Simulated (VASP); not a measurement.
Input of a VASP 6.6.1 run:

File INCAR:

```
PREC = Accurate
ENCUT = 700
EDIFF = 1E-6
ISMEAR = 0
SIGMA = 0.05
LREAL = False
LASPH = True
NELM = 200
ALGO = Normal
ISIF = 2
LWAVE = False
LCHARG = False
ISPIN = 2
MAGMOM = 2.89 -0.01 -0.01
LORBIT = 11
LMAXMIX = 4
LDAU = True
LDAUTYPE = 2
LDAUL = 2 -1
LDAUU = 2 0
LDAUJ = 0 0
LDAUPRINT = 1
GGA = PE
NBANDS = 24
GGA_COMPAT = False
```

The input KPOINTS:

```
regular mesh
0
Gamma
  8 8 4
```

Contents of POSCAR:

```
MnO2
1.0
    2.7513669000      0.0000000000      0.0000000000
   -1.3756834500      2.3827536300      0.0000000000
    0.0000000000      0.0000000000      4.4385258500
Mn O
1 2
Direct
    0.0000000000      0.0000000000      0.0000000000
    0.3333333333      0.6666666667      0.2520000000
    0.6666666667      0.3333333333      0.7480000000
```

Potentials or basis: VASP PAW PBE potentials, release 64 (Mn_sv, O).

The run is started by

```bash
$ cat potpaw_PBE.64/Mn_sv/POTCAR potpaw_PBE.64/O/POTCAR > POTCAR
$ mpirun -np 1 vasp_std > vasp.out
```

**Question.** Estimate the band gap on the k mesh.

**Answer.** 1.40 eV (least direct gap 1.84 eV).

**Question.** What does it give for the pressure?

**Answer.** 2.4 GPa.

**Question.** What does it give for the net moment?

**Answer.** 3.00 μB per cell.

Stress tensor (GPa, compression positive):
```
 12.66   0.00   0.00
  0.00  12.66   0.00
  0.00   0.00 -18.01
```

Caveat: the stress differs along the axes, from -18 to 13 GPa; a cell with one magnetic atom can't hold antiferromagnetic order, which such compounds often take; forces of over 1 eV/Å act on the atoms, so gaps and moduli don't describe the material at rest. A k mesh can miss the band edges.

Time and hardware: the PBE+U single point behind this (3 atoms in its input) needed 48 s on one MPI rank of Intel Xeon Platinum 8488C (Sapphire Rapids). The host was shared with other jobs, which can slow a run.
